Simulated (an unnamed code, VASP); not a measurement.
# Al2H in VASP and in the unnamed code

```
Al H
1.0
     2.53311   -1.46886    0.15416
     2.53311    1.46886    0.15416
    -0.37246    0.00000    4.91129
Al H
2 1
Direct
  0.69296 0.69296 0.52027
  0.02913 0.02913 0.98296
  0.36791 0.36791 0.14677
```

Change from the starting cell: species swapped into the CoO2 type (Cm, No. 8).

Alike in both runs: functional PBE; k mesh 7 × 7 × 4; occupations gaussian, width 0.2 eV; no spin polarisation.

The unnamed code relaxed the structure, and its values are those at the end. VASP's run is a single point on that final structure, the one shown.

|  | VASP | unnamed code |
| --- | --- | --- |
| version | VASP 6.6.1 | unnamed code |
| potentials or method | VASP PAW PBE potentials, release 64 (Al, H), cutoff 500 eV | scalar-relativistic, plane waves, PAW |
| valence electrons in the cell | 7 | 7 |

|  | VASP | unnamed code | unnamed code less VASP |
| --- | --- | --- | --- |
| gap on the k mesh at the Fermi level (eV) | none | none | - |
| pressure (GPa) | 0.0 | 0.1 | +0.10 |
| rms of the force components (eV/Å) | 0.018 | 0.018 | +0.0004 |

A gap of «none» marks a metal or a gap that the smearing closes. The functional is the same, so the differences come from potentials, cutoffs and numerics.

Time and hardware:

- unnamed code: 20 s of wall time on 1 thread of an Arm Neoverse V2, started by `dft run input.yaml --threads 1 --pin off --max-ram 2560MiB --backend cpu --events-out ev --progress --plain --runs-dir out`.

Each run was timed once on a shared host, so it is rough. The unnamed code's time covers its whole relaxation, of 8 steps. The unnamed code was a development build.
